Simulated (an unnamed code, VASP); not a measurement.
**Ta in VASP and in the unnamed code**

```
Ta
1.0
     4.67515    0.00000    0.00000
    -2.33757    4.04880    0.00000
     0.00000    0.00000   17.90860
Ta
3
Direct
  0.16667 0.33333 0.47295
  0.50000 0.00000 0.50000
  0.83333 0.66667 0.52705
```

Alike in both runs: task single point; functional r2SCAN; k mesh 10 × 10 × 1; occupations fermi-dirac, width 0.1 eV; no spin polarisation.

```csv
,VASP,unnamed code
version,VASP 6.6.1,unnamed code
potentials or method,"VASP PAW PBE potentials, release 64 (Ta_pv)","PAW with the unnamed code's default frozen-core files, scalar-relativistic"
plane-wave cutoff (eV),440,500
valence electrons in the cell,33,39
```

The unnamed code gave:

| Quantity | Value |
| --- | --- |
| rms of the force components (eV/Å) | 0.001 |

Question: Which values does VASP return?

Answer: rms of the force components (eV/Å): 0.012.

VASP's potentials were made for PBE, not for r2SCAN. Atom by atom the forces differ by 0.011 eV/Å (rms over components). VASP's potentials hold 33 valence electrons a cell and the unnamed code's 39, so a difference there can come from the potentials and not from the codes. The unnamed code's warnings: slab cell height set, structure snapped to symmetry.

Neither program's run includes spin-orbit coupling.

Run times:

|  | VASP | unnamed code |
| --- | --- | --- |
| wall time | not given | 16 s |
| run on | 1 core | 1 thread |
| processor | Intel Xeon Platinum 8259CL (Skylake/Cascade Lake) | Intel Xeon 6975P-C (Granite Rapids) |
| launch command | `mpirun -np 1 vasp_std > vasp.out` | `dft run input.yaml --threads 1 --pin off --max-ram 3584MiB --backend cpu --events-out ev --progress --plain --runs-dir out` |

Each run was timed once on a shared host, so it is rough. A time includes anything else that the run computed. The unnamed code was a development build.
